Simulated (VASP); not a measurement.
# CdF2 (Fm-3m) in VASP: notebook

The runs below take CdF2 through relaxation of cell and atoms, single point, with LDA.

Everything below comes from runs of VASP 6.6.1. Logs are shortened: lines on timing, memory, paths and dates and some standing lists are left out, and cuts for length are marked.

**1. The cell of the first run**

It takes space group Fm-3m (No. 225, cubic). Conventional cell: a = 5.401 Å, b = 5.401 Å, c = 5.401 Å, α = 90.00°, β = 90.00°, γ = 90.00°. Within 3.1 Å of Cd (site symmetry m-3m) lie 8 F at 2.34 Å. F (site symmetry -43m) has 4 Cd at 2.34 Å and 6 F at 2.70 Å within 3.1 Å.

**2. Relaxation of cell and atoms, LDA**

INCAR

```
ALGO     = Normal         # electronic algorithm
EDIFF    = 1E-7           # SCF threshold, eV
EDIFFG   = -0.002         # ionic threshold
ENCUT    = 600            # plane-wave cutoff, eV
GGA_COMPAT= False        
IBRION   = 2              # ionic algorithm
ISIF     = 3              # what is computed and relaxed
ISMEAR   = 0              # smearing method
LASPH    = True           # aspherical terms in the spheres
LCHARG   = False          # write CHGCAR
LREAL    = False          # projectors in reciprocal space
LWAVE    = False          # write WAVECAR
NELM     = 120            # most SCF steps
NELMIN   = 4            
NSW      = 100            # ionic steps
PREC     = Accurate       # precision mode
SIGMA    = 0.02           # smearing width, eV
```

KPOINTS

```
k-points
0
Gamma
  8 8 8
```

POSCAR

```
CdF2
1.0
    0.0000000000      2.7005188900      2.7005188900
    2.7005188900      0.0000000000      2.7005188900
    2.7005188900      2.7005188900      0.0000000000
Cd F
1 2
Direct
    0.0000000000      0.0000000000      0.0000000000
    0.2500000000      0.2500000000      0.2500000000
    0.7500000000      0.7500000000      0.7500000000
```

Potentials or basis: VASP PAW LDA potentials, release 64 (Cd, F).

Run with:

```bash
$ cat potpaw_LDA.64/Cd/POTCAR potpaw_LDA.64/F/POTCAR > POTCAR
$ mpirun -np 1 vasp_std > vasp.out
```

OUTCAR:

```text
EDIFF = 1E-7
   EDIFFG = -0.002
   ENCUT = 600
   IBRION = 2
   ISIF = 3
   ISMEAR = 0
   LASPH = True
   LREAL = False
   NELM = 120
   NELMIN = 4
   NSW = 100
   PREC = Accurate

 ion  position               nearest neighbor table
   1  0.000  0.000  0.000-   2 2.34   3 2.34   3 2.34   3 2.34   3 2.34   2 2.34   2 2.34   2 2.34

   2  0.250  0.250  0.250-   1 2.34   1 2.34   1 2.34   1 2.34
   3  0.750  0.750  0.750-   1 2.34   1 2.34   1 2.34   1 2.34

  LATTYP: Found a face centered cubic cell.
 ALAT       =     5.4010377800

  Lattice vectors:

 A1 = (   0.0000000000,   2.7005188900,   2.7005188900)
 A2 = (   2.7005188900,   0.0000000000,   2.7005188900)
 A3 = (   2.7005188900,   2.7005188900,   0.0000000000)

Analysis of symmetry for initial positions (statically):
=====================================================================
 Subroutine PRICEL returns:
 Original cell was already a primitive cell.

 Routine SETGRP: Setting up the symmetry group for a
 face centered cubic supercell.

 Subroutine GETGRP returns: Found 48 space group operations
 (whereof 48 operations were pure point group operations)
 out of a pool of 48 trial point group operations.

The static configuration has the point symmetry O_h .

Analysis of symmetry for dynamics (positions and initial velocities):
=====================================================================
 Subroutine PRICEL returns:
 Original cell was already a primitive cell.

 Routine SETGRP: Setting up the symmetry group for a
 face centered cubic supercell.

 Subroutine GETGRP returns: Found 48 space group operations
 (whereof 48 operations were pure point group operations)
 out of a pool of 48 trial point group operations.

The dynamic configuration has the point symmetry O_h .

 Subroutine INISYM returns: Found 48 space group operations
 (whereof 48 operations are pure point group operations),
 and found     1 'primitive' translations

----------------------------------------------------------------------------------------

                                     Primitive cell

  volume of cell :      39.3887

  direct lattice vectors                    reciprocal lattice vectors
     0.000000000  2.700518890  2.700518890    -0.185149603  0.185149603  0.185149603
     2.700518890  0.000000000  2.700518890     0.185149603 -0.185149603  0.185149603
     2.700518890  2.700518890  0.000000000     0.185149603  0.185149603 -0.185149603

  length of vectors
[... 97 lines left out ...]
   EMIN   =  10.00;   EMAX   =-10.00  energy-range for DOS
   EFERMI =   0.00;   METHOD = LEGACY
   ISMEAR =     0;   SIGMA  =   0.02  broadening in eV -4-tet -1-fermi 0-gaus
   EFERMI_NEDOS =   21; number of points for ismear=-14 and -15
   IALGO  =     38    algorithm
   IMIX   =      4    mixing-type and parameters
     AMIX     =   0.40;   BMIX     =  1.00
     AMIX_MAG =   1.60;   BMIX_MAG =  1.00
  volume/ion in A,a.u.               =      13.13        88.60
  Fermi-wavevector in a.u.,A,eV,Ry     =   1.425417  2.693648 27.644519  2.031815
  Thomas-Fermi vector in A             =   2.545804
   LORBIT       =      0    0 simple, 1 ext, 2 COOP (PROOUT), +10 PAW based schemes
   GGA     = CA    functional components
   LHFCALC =     F    Hartree Fock is set to
   AEXX    =    0.0000 exact exchange contribution
   IVDW    =     0    specifies the selected vdW correction
   LEPSILON=     F    determine dielectric tensor
   LRPA    =     F    only Hartree local field effects (RPA)
 conjugate gradient relaxation of ions
 non-spin polarized calculation
 Gauss-broadening in eV      SIGMA  =   0.02
  energy-cutoff  :      600.00
  volume of cell :       39.39
 maximum number of plane-waves:      1363
 NGX is ok and might be reduce to    32

--------------------------------------- Ionic step        1  -------------------------------------------

 number of electron      25.9999990 magnetization

 Free energy of the ion-electron system (eV)
  ---------------------------------------------------
  ext. energy  EPLUGINS =         0.00000000
  ---------------------------------------------------
  free energy    TOTEN  =       -12.71059558 eV

  energy without entropy =      -12.71059558  energy(sigma->0) =      -12.71059558

------------------------ aborting loop because EDIFF is reached ----------------------------------------

  FORCE on cell =-STRESS in cart. coord.  units (eV):
  Direction    XX          YY          ZZ          XY          YZ          ZX
  --------------------------------------------------------------------------------------
  -------------------------------------------------------------------------------------
  Total       -1.3921521     -1.3921521     -1.3921521      0.0000000      0.0000000     -0.0000000
  in kB      -56.6272688    -56.6272688    -56.6272688      0.0000000      0.0000000     -0.0000000
  external PRESSURE =     -56.6272688 kB  Pullay stress =       0.0000000 kB
[... 61 lines left out ...]
--------------------------------------- Ionic step        3  -------------------------------------------

 number of electron      26.0000002 magnetization

 Free energy of the ion-electron system (eV)
  ---------------------------------------------------
  ext. energy  EPLUGINS =         0.00000000
  ---------------------------------------------------
  free energy    TOTEN  =       -12.74654180 eV

  energy without entropy =      -12.74654180  energy(sigma->0) =      -12.74654180

 E-fermi :  -1.2218     XC(G=0): -11.3615

 val. band max:       -1.3178503817   @ k =  -0.2500   0.5000   0.2500
 cond. band min:       1.6323479108   @ k =   0.0000   0.0000   0.0000
 fundamental gap:      2.9501982925
 Fermi energy:        -1.2218194188

 k-point     1 :       0.0000    0.0000    0.0000
  band No.  band energies     occupation
      1     -22.0245      2.00000
      2     -20.7085      2.00000
      3      -7.1238      2.00000
      4      -7.1238      2.00000
      5      -7.1238      2.00000
      6      -5.6408      2.00000
[... 457 lines left out ...]
      4      -6.4617      2.00000
      5      -5.7727      2.00000
      6      -5.7084      2.00000
[... 9 lines left out ...]
     16      11.6364      0.00000
     17      12.5793      0.00000

 [... further k-points ...]

------------------------ aborting loop because EDIFF is reached ----------------------------------------

  FORCE on cell =-STRESS in cart. coord.  units (eV):
  Direction    XX          YY          ZZ          XY          YZ          ZX
  --------------------------------------------------------------------------------------
  -------------------------------------------------------------------------------------
  Total        0.0014794      0.0014794      0.0014794      0.0000000     -0.0000000      0.0000000
  in kB        0.0632827      0.0632827      0.0632827      0.0000000     -0.0000000      0.0000000
  external PRESSURE =       0.0632827 kB  Pullay stress =       0.0000000 kB
[... 18 lines left out ...]
  FREE ENERGIE OF THE ION-ELECTRON SYSTEM (eV)
  ---------------------------------------------------
  free  energy   TOTEN  =       -12.7465417984 eV

  energy  without entropy=      -12.7465417984  energy(sigma->0) =      -12.74654180

 reached required accuracy - stopping structural energy minimisation
```

OSZICAR:

```text
N       E                     dE             d eps       ncg     rms          rms(c)
DAV:   1     0.217022248875E+03    0.21702E+03   -0.16948E+04  1018   0.173E+03
DAV:   2    -0.470410422170E+01   -0.22173E+03   -0.21373E+03  1114   0.403E+02
DAV:   3    -0.142317643724E+02   -0.95277E+01   -0.95047E+01  1070   0.933E+01
[... 29 lines left out ...]
DAV:   4    -0.127467858037E+02    0.77864E-03   -0.20947E-03  1025   0.591E-01    0.383E-01
DAV:   5    -0.127465663691E+02    0.21943E-03   -0.46175E-04  1014   0.282E-01    0.354E-02
DAV:   6    -0.127465404266E+02    0.25943E-04   -0.96766E-05  1211   0.222E-01    0.872E-03
DAV:   7    -0.127465417799E+02   -0.13534E-05   -0.12036E-05  1018   0.385E-02    0.463E-03
DAV:   8    -0.127465417984E+02   -0.18462E-07   -0.99717E-07  1042   0.159E-02
   3 F= -.12746542E+02 E0= -.12746542E+02  d E =-.359462E-01
```

It took 30 s on 1 thread of Intel Xeon 8481C, shared host; peak memory 0.18 GiB.

What came out:

| Quantity | Value |
| --- | --- |
| Free energy | -12.7465 eV |
| Relaxed volume | 12.48 Å³/atom |
| Relaxed cell | a = 3.756 Å, b = 3.756 Å, c = 3.756 Å, α = 60.00°, β = 60.00°, γ = 60.00° |
| Space group after relaxing (to 0.1 Å) | Fm-3m (No. 225) |
| Energy gained by relaxing | 12.0 meV/atom |
| Ionic steps | 3 |
| Pressure after relaxing | 0.0 GPa |
| Band gap on the k mesh | 2.95 eV (least direct gap 3.37 eV) |

The path:
```csv
step,energy change (eV),largest force (eV/Å),pressure (GPa),volume (Å³)
1,0.0000,0.0000,-5.66,39.39
2,-0.0312,0.0000,2.35,36.80
3,-0.0359,0.0000,0.01,37.45
```

Final structure:
```yaml
crystal:
  lattice:
    - [0.00000, 2.65556, 2.65556]
    - [2.65556, 0.00000, 2.65556]
    - [2.65556, 2.65556, 0.00000]
  atoms:
    - { symbol: Cd, position: [0.00000, 0.00000, 0.00000] }
    - { symbol: F, position: [0.25000, 0.25000, 0.25000] }
    - { symbol: F, position: [0.75000, 0.75000, 0.75000] }
```

Levels at points of the mesh, in eV from the valence-band top:
```csv
k point,band 9,band 10,band 11,band 12,band 13,band 14,band 15,band 16,band 17
"(0.00, 0.00, 0.00)",-1.13,-1.13,-0.42,-0.42,-0.42,2.95,12.50,12.50,12.50
"(0.50, 0.00, 0.00)",-2.56,-2.07,-2.07,-0.35,-0.35,7.27,8.93,14.51,14.51
"(0.50, 0.50, 0.00)",-3.29,-3.16,-0.61,-0.10,-0.10,8.10,9.58,11.53,14.32
```

**3. Single point, LDA**

INCAR

```
PREC = Accurate ; ENCUT = 600
EDIFF = 1E-6 ; ISMEAR = 0
SIGMA = 0.1 ; LREAL = F
LASPH = T ; NELM = 120
ALGO = Normal ; ISIF = 2
LWAVE = F ; LCHARG = T
GGA = CA ; LELF = T
LVHAR = T ; NBANDS = 20
GGA_COMPAT = F
```

KPOINTS

```
regular mesh
0
Gamma
  6 6 6
```

POSCAR is that of step 2.

Potentials or basis: VASP PAW LDA potentials, release 64 (Cd, F).

Run with:

```bash
$ cat potpaw_LDA.64/Cd/POTCAR potpaw_LDA.64/F/POTCAR > POTCAR
$ mpirun -np 1 vasp_std > vasp.out
```

Run time: 9.9 s. Hardware: 1 thread of Intel Xeon 8481C, shared host; peak memory 0.16 GiB.

The run converged. Its results:

- Free energy: -12.7107 eV
- Pressure: -5.7 GPa
- Band gap on the k mesh: 2.79 eV (least direct gap 3.26 eV)

Levels at points of the mesh, in eV from the valence-band top:
```
           k point  band 11  band 12  band 13  band 14  band 15  band 16
(0.00, 0.00, 0.00)    -0.47    -0.47    -0.47     2.79    12.30    12.30
(0.50, 0.00, 0.00)    -1.85    -0.37    -0.37     6.91     8.79    14.10
(0.50, 0.50, 0.00)    -0.49    -0.07    -0.07     7.72     9.32    11.46
```

Caveat: the cell stands under tension.
